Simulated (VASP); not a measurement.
The system is IrAu.

```
CELL_PARAMETERS angstrom
1.44348 0.83340 4.49741
-1.44348 0.83340 4.49741
0.00000 -1.66679 4.49741
ATOMIC_POSITIONS crystal
Ir 0.00000 0.00000 0.00000
Au 0.50000 0.50000 0.50000
```

The cell was generated, and may not be a known phase.

* Program: VASP 6.6.1
* Task: relaxation of cell and atoms
* Functional: PBE
* Potentials or basis: VASP PAW PBE potentials, release 64 (Ir, Au)
* Cutoff: 600 eV
* k mesh: 24 × 24 × 24
* Occupations: gaussian, width 0.1 eV
* Spin: no spin polarisation

At the start: pressure -2.7 GPa; volume 16.23 Å³/atom.

Where does the relaxation end?

Over 5 steps the energy falls by 15.2 meV/atom and the volume is 16.02 Å³/atom (-1.3 %); space group R-3m (No. 166, to 0.1 Å) before and after.

The path:
```
step  energy change (eV)  largest force (eV/Å)  pressure (GPa)  volume (Å³)
   1              0.0000                0.0000           -2.69        32.46
   2             -0.0125                0.0000            6.78        31.18
   3             -0.0216                0.0000            2.78        31.67
   4             -0.0273                0.0000           -1.39        32.26
   5             -0.0305                0.0000            0.04        32.03
```

Final structure:
```cif
data_structure
_symmetry_space_group_name_H-M 'P 1'
_symmetry_Int_Tables_number 1
_cell_length_a 4.9007
_cell_length_b 4.9007
_cell_length_c 4.9007
_cell_angle_alpha 33.557
_cell_angle_beta 33.557
_cell_angle_gamma 33.557
_cell_volume 32.03
loop_
_atom_site_label
_atom_site_type_symbol
_atom_site_fract_x
_atom_site_fract_y
_atom_site_fract_z
_atom_site_occupancy
Ir1 Ir 0.00000 0.00000 0.00000 1
Au1 Au 0.50000 0.50000 0.50000 1
```

Time and hardware: the PBE cell relaxation behind this (2 atoms in its input) took 2.2 h of wall time on one MPI rank of virtual AMD Turin. Command: `mpirun -np 1 vasp_std > vasp.out`. The host was shared with other jobs.
